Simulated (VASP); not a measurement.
# CoSn3 (Pm-3m) in VASP: single point with r2SCAN

Aim: the single point of CoSn3 with r2SCAN.

Everything below comes from runs of VASP 6.6.1. Logs are shortened: lines on timing, memory, paths and dates and some standing lists are left out, and cuts for length are marked.

### Step 1. The cell of the first run

It takes space group Pm-3m (No. 221, cubic). The conventional cell has a = 4.494 Å, b = 4.494 Å, c = 4.494 Å, α = 90.00°, β = 90.00°, γ = 90.00°. Sn (site symmetry 4/mmm) has 8 Sn at 3.18 Å and 4 Co at 3.18 Å within 4.2 Å. Within 4.2 Å of Co (site symmetry m-3m) lie 12 Sn at 3.18 Å.

### Step 2. Single point, r2SCAN, collinear spin, ferromagnetic start

Input file POSCAR:

```
CoSn3
1.0
    4.4935679012      0.0000000000      0.0000000000
    0.0000000000      4.4935679012      0.0000000000
    0.0000000000      0.0000000000      4.4935679012
Sn Co
3 1
Direct
    0.0000000000      0.5000000000      0.5000000000
    0.5000000000      0.0000000000      0.5000000000
    0.5000000000      0.5000000000      0.0000000000
    0.0000000000      0.0000000000      0.0000000000
```

Input file INCAR.step1:

```
PREC = Accurate ; ENCUT = 520
ISMEAR = 0 ; SIGMA = 0.1
LREAL = False ; LASPH = True
NELM = 150 ; ISPIN = 2
MAGMOM = 0 0 0 2 ; LMAXMIX = 4
NBANDS = 38 ; GGA = PE
ALGO = Normal ; EDIFF = 1E-4
LWAVE = True ; LCHARG = False
```

Input file INCAR.step2:

```
PREC = Accurate ; ENCUT = 520
EDIFF = 1E-6 ; ISMEAR = 0
SIGMA = 0.1 ; LREAL = False
LASPH = True ; NELM = 150
ALGO = Normal ; ISIF = 2
LWAVE = False ; LCHARG = False
ISPIN = 2 ; MAGMOM = 0 0 0 2
LORBIT = 11 ; LMAXMIX = 4
METAGGA = R2SCAN ; LMIXTAU = True
NBANDS = 38 ; ISTART = 1
```

Input file KPOINTS:

```
regular mesh
0
Gamma
  10 10 10
```

Potentials or basis: VASP PAW PBE potentials, release 64 (Sn_d, Co).

On the command line:

```sh
cat potpaw_PBE.64/Sn_d/POTCAR potpaw_PBE.64/Co/POTCAR > POTCAR
cp INCAR.step1 INCAR
mpirun -np 1 vasp_std > vasp.out
cp INCAR.step2 INCAR
mpirun -np 1 vasp_std > vasp.out
```

OUTCAR:

```text
PREC = Accurate
   ENCUT = 520
   EDIFF = 1E-6
   ISMEAR = 0
   LREAL = False
   LASPH = True
   NELM = 150
   ISIF = 2
   ISPIN = 2
   LORBIT = 11
   METAGGA = R2SCAN
   ISTART = 1

 ion  position               nearest neighbor table
   1  0.000  0.500  0.500-   2 3.18   3 3.18   4 3.18   3 3.18   4 3.18   2 3.18   4 3.18   4 3.18
                             2 3.18   3 3.18   3 3.18   2 3.18
   2  0.500  0.000  0.500-   1 3.18   3 3.18   4 3.18   3 3.18   4 3.18   1 3.18   3 3.18   3 3.18
                             1 3.18   4 3.18   4 3.18   1 3.18
   3  0.500  0.500  0.000-   1 3.18   2 3.18   4 3.18   1 3.18   2 3.18   2 3.18   4 3.18   2 3.18
                             1 3.18   4 3.18   1 3.18   4 3.18
   4  0.000  0.000  0.000-   1 3.18   2 3.18   3 3.18   1 3.18   2 3.18   1 3.18   3 3.18   1 3.18
                             2 3.18   3 3.18   2 3.18   3 3.18

  LATTYP: Found a simple cubic cell.
 ALAT       =     4.4935679012

  Lattice vectors:

 A1 = (   4.4935679012,   0.0000000000,   0.0000000000)
 A2 = (   0.0000000000,   4.4935679012,   0.0000000000)
 A3 = (   0.0000000000,   0.0000000000,   4.4935679012)

Analysis of symmetry for initial positions (statically):
=====================================================================
 Subroutine PRICEL returns:
 Original cell was already a primitive cell.

 Routine SETGRP: Setting up the symmetry group for a
 simple cubic supercell.

 Subroutine GETGRP returns: Found 48 space group operations
 (whereof 48 operations were pure point group operations)
 out of a pool of 48 trial point group operations.

The static configuration has the point symmetry O_h .

Analysis of symmetry for dynamics (positions and initial velocities):
=====================================================================
 Subroutine PRICEL returns:
 Original cell was already a primitive cell.

 Routine SETGRP: Setting up the symmetry group for a
 simple cubic supercell.

 Subroutine GETGRP returns: Found 48 space group operations
 (whereof 48 operations were pure point group operations)
 out of a pool of 48 trial point group operations.

The dynamic configuration has the point symmetry O_h .

Analysis of structural, dynamic, and magnetic symmetry:
=====================================================================
 Subroutine PRICEL returns:
 Original cell was already a primitive cell.

 Routine SETGRP: Setting up the symmetry group for a
 simple cubic supercell.

 Subroutine GETGRP returns: Found 48 space group operations
 (whereof 48 operations were pure point group operations)
 out of a pool of 48 trial point group operations.

The overall configuration has the point symmetry O_h .

 Subroutine INISYM returns: Found 48 space group operations
 (whereof 48 operations are pure point group operations),
 and found     1 'primitive' translations

----------------------------------------------------------------------------------------

                                     Primitive cell

  volume of cell :      90.7348

  direct lattice vectors                    reciprocal lattice vectors
     4.493567901  0.000000000  0.000000000     0.222540311  0.000000000  0.000000000
     0.000000000  4.493567901  0.000000000     0.000000000  0.222540311  0.000000000
     0.000000000  0.000000000  4.493567901     0.000000000  0.000000000  0.222540311

  length of vectors
     4.493567901  4.493567901  4.493567901     0.222540311  0.222540311  0.222540311

  position of ions in fractional coordinates (direct lattice)
     0.000000000  0.500000000  0.500000000
     0.500000000  0.000000000  0.500000000
     0.500000000  0.500000000  0.000000000
     0.000000000  0.000000000  0.000000000

  ion indices of the primitive-cell ions
   primitive index   ion index
                 1           1
                 2           2
                 3           3
                 4           4

----------------------------------------------------------------------------------------

 KPOINTS: regular mesh

Automatic generation of k-mesh.
 Grid dimensions read from file:
 generate k-points for:   10   10   10

 Generating k-lattice:

  Cartesian coordinates                     Fractional coordinates (reciprocal lattice)
     0.022254031  0.000000000  0.000000000     0.100000000  0.000000000  0.000000000
     0.000000000  0.022254031  0.000000000     0.000000000  0.100000000  0.000000000
     0.000000000  0.000000000  0.022254031     0.000000000  0.000000000  0.100000000

  Length of vectors
     0.022254031  0.022254031  0.022254031

  Shift w.r.t. Gamma in fractional coordinates (k-lattice)
     0.000000000  0.000000000  0.000000000

 Subroutine IBZKPT returns following result:
 ===========================================

 Found     56 irreducible k-points:

 Following reciprocal coordinates:
            Coordinates               Weight
  0.000000  0.000000  0.000000      1.000000
  0.100000  0.000000  0.000000      6.000000
  0.200000  0.000000  0.000000      6.000000
  0.300000  0.000000  0.000000      6.000000
  0.400000  0.000000  0.000000      6.000000
  0.500000  0.000000  0.000000      3.000000
[... 16 lines left out ...]
  0.200000  0.100000  0.100000     24.000000
  0.300000  0.100000  0.100000     24.000000
 [... further k-points ...]
   k-points           NKPTS =     56   k-points in BZ     NKDIM =     56   number of bands    NBANDS=     38
   number of dos      NEDOS =    301   number of ions     NIONS =      4
   total plane-waves  NPLWV =  46656
   dimension x,y,z NGX =    36 NGY =   36 NGZ =   36
   dimension x,y,z NGXF=    72 NGYF=   72 NGZF=   72
   ions per type =               3   1
   NGX,Y,Z   is equivalent  to a cutoff of  13.32, 13.32, 13.32 a.u.
   NGXF,Y,Z  is equivalent  to a cutoff of  26.64, 26.64, 26.64 a.u.
 SYSTEM =  unknown system
   PREC   = accura    normal or accurate (medium, high low for compatibility)
   ISTART =      1    job   : 0-new  1-cont  2-samecut
   ICHARG =      0    charge: 1-file 2-atom 10-const
   ISPIN  =      2    spin polarized calculation?
   LNONCOLLINEAR =      F non collinear calculations
   LSORBIT =      F    spin-orbit coupling
   LASPH  =      T    aspherical Exc in radial PAW
   ENCUT  =  520.0 eV  38.22 Ry    6.18 a.u.   8.36  8.36  8.36*2*pi/ulx,y,z
   NELM   =    150;   NELMIN=  2; NELMDL=  0     # of ELM steps
   EDIFF  = 0.1E-05   stopping-criterion for ELM
   LREAL  =      F    real-space projection
   EDIFFG = 0.1E-04   stopping-criterion for IOM
   NSW    =      0    number of steps for IOM
   IBRION =     -1    ionic relax: 0-MD 1-quasi-New 2-CG
   NFREE  =      0    steps in history (QN), initial steepest desc. (CG)
   ISIF   =      2    stress and relaxation
   ISYM   =      2    0-nonsym 1-usesym 2-fastsym
   POTIM  = 0.5000    time-step for ionic-motion
   TEBEG  =    0.0;   TEEND  =   0.0 temperature during run
   PSTRESS=    0.0 pullay stress
   NELECT =      51.0000    total number of electrons
   NUPDOWN=      -1.0000    fix difference up-down
   EMIN   =  10.00;   EMAX   =-10.00  energy-range for DOS
   EFERMI =   0.00;   METHOD = LEGACY
   ISMEAR =     0;   SIGMA  =   0.10  broadening in eV -4-tet -1-fermi 0-gaus
   EFERMI_NEDOS =   21; number of points for ismear=-14 and -15
   IALGO  =     38    algorithm
   IMIX   =      4    mixing-type and parameters
     AMIX     =   0.40;   BMIX     =  1.00
     AMIX_MAG =   1.60;   BMIX_MAG =  1.00
  volume/ion in A,a.u.               =      22.68       153.08
  Fermi-wavevector in a.u.,A,eV,Ry     =   1.351057  2.553127 24.835452  1.825354
  Thomas-Fermi vector in A             =   2.478510
   LORBIT       =     11    0 simple, 1 ext, 2 COOP (PROOUT), +10 PAW based schemes
   METAGGA = R2SCAN    functional components
   LHFCALC =     F    Hartree Fock is set to
   AEXX    =    0.0000 exact exchange contribution
   IVDW    =     0    specifies the selected vdW correction
   LEPSILON=     F    determine dielectric tensor
   LRPA    =     F    only Hartree local field effects (RPA)
 spin polarized calculation
 Gauss-broadening in eV      SIGMA  =   0.10
  energy-cutoff  :      520.00
  volume of cell :       90.73
 maximum number of plane-waves:      2469
 NGX is ok and might be reduce to    36

 number of electron      50.9999987 magnetization       1.9123506

 Free energy of the ion-electron system (eV)
  ---------------------------------------------------
  ext. energy  EPLUGINS =         0.00000000
  ---------------------------------------------------
  free energy    TOTEN  =       -85.17231699 eV

  energy without entropy =      -85.14741701  energy(sigma->0) =      -85.15986700

 E-fermi :   8.8271     XC(G=0): -11.7928

 val. band max:        8.8236121447   @ k =   0.4000   0.3000   0.1000
 cond. band min:       8.8272554101   @ k =   0.2000   0.2000   0.0000
 fundamental gap:      0.0036432655
 Fermi energy:         8.8271147779

 spin component 1

 k-point     1 :       0.0000    0.0000    0.0000
  band No.  band energies     occupation
      1     -13.7359      1.00000
      2     -13.7359      1.00000
      3     -13.7359      1.00000
      4     -13.7193      1.00000
      5     -13.5627      1.00000
      6     -13.5627      1.00000
[... 949 lines left out ...]
     36      17.8851      0.00000
     37      18.8799      0.00000

 [... further k-points ...]

 spin component 2

 k-point     1 :       0.0000    0.0000    0.0000
  band No.  band energies     occupation
      1     -13.7298      1.00000
      2     -13.7298      1.00000
      3     -13.7298      1.00000
      4     -13.7080      1.00000
      5     -13.5613      1.00000
      6     -13.5613      1.00000
[... 949 lines left out ...]
     36      18.1201      0.00000
     37      19.0045      0.00000

 [... further k-points ...]

 [bands above 37 left out]

------------------------ aborting loop because EDIFF is reached ----------------------------------------

  FORCE on cell =-STRESS in cart. coord.  units (eV):
  Direction    XX          YY          ZZ          XY          YZ          ZX
  --------------------------------------------------------------------------------------
  -------------------------------------------------------------------------------------
  Total       -0.0322663     -0.0322663     -0.0322663      0.0000000      0.0000000     -0.0000000
  in kB       -0.5697517     -0.5697517     -0.5697517      0.0000000      0.0000000     -0.0000000
  external PRESSURE =      -0.5697517 kB  Pullay stress =       0.0000000 kB

 VOLUME and BASIS-vectors are now :
 -----------------------------------------------------------------------------
  energy-cutoff  :      520.00
  volume of cell :       90.73
      direct lattice vectors                 reciprocal lattice vectors
     4.493567901  0.000000000  0.000000000     0.222540311  0.000000000  0.000000000
     0.000000000  4.493567901  0.000000000     0.000000000  0.222540311  0.000000000
     0.000000000  0.000000000  4.493567901     0.000000000  0.000000000  0.222540311

 POSITION                                       TOTAL-FORCE (eV/Angst)
 -----------------------------------------------------------------------------------
      0.00000      2.24678      2.24678         0.000000      0.000000      0.000000
      2.24678      0.00000      2.24678         0.000000      0.000000      0.000000
      2.24678      2.24678      0.00000         0.000000      0.000000      0.000000
      0.00000      0.00000      0.00000         0.000000      0.000000      0.000000
 -----------------------------------------------------------------------------------
    total drift:                                0.000000      0.000000      0.000000

  FREE ENERGIE OF THE ION-ELECTRON SYSTEM (eV)
  ---------------------------------------------------
  free  energy   TOTEN  =       -85.1723169875 eV

  energy  without entropy=      -85.1474170148  energy(sigma->0) =      -85.15986700

 total charge

# of ion       s       p       d       tot
------------------------------------------
    1        1.230   1.021   9.996  12.247
    2        1.230   1.021   9.996  12.247
    3        1.230   1.021   9.996  12.247
    4        0.343   0.196   7.222   7.761
--------------------------------------------------
tot          4.034   3.258  37.209  44.502

 magnetization (x)

# of ion       s       p       d       tot
------------------------------------------
    1        0.016  -0.020  -0.003  -0.007
    2        0.016  -0.020  -0.003  -0.007
    3        0.016  -0.020  -0.003  -0.007
    4        0.033   0.015   1.954   2.002
--------------------------------------------------
tot          0.081  -0.046   1.945   1.980
```

Run time: 23 min. Hardware: 1 thread of Oxide Virtual Turin-like, shared host; peak memory 0.41 GiB.

Results:

| Quantity | Value |
| --- | --- |
| Free energy | -85.1723 eV |
| Pressure | -0.1 GPa |
| Net moment | 1.91 μB per cell |
| Site moments | Sn -0.01; Co +2.00 μB |
| Valence electrons inside the program's atomic spheres | Sn 12.25; Co 7.76 |

Caveat: the PAW data sets were made with another functional, which shifts forces and pressure a little; spin-orbit coupling is left out, which moves the levels of the heavy elements.
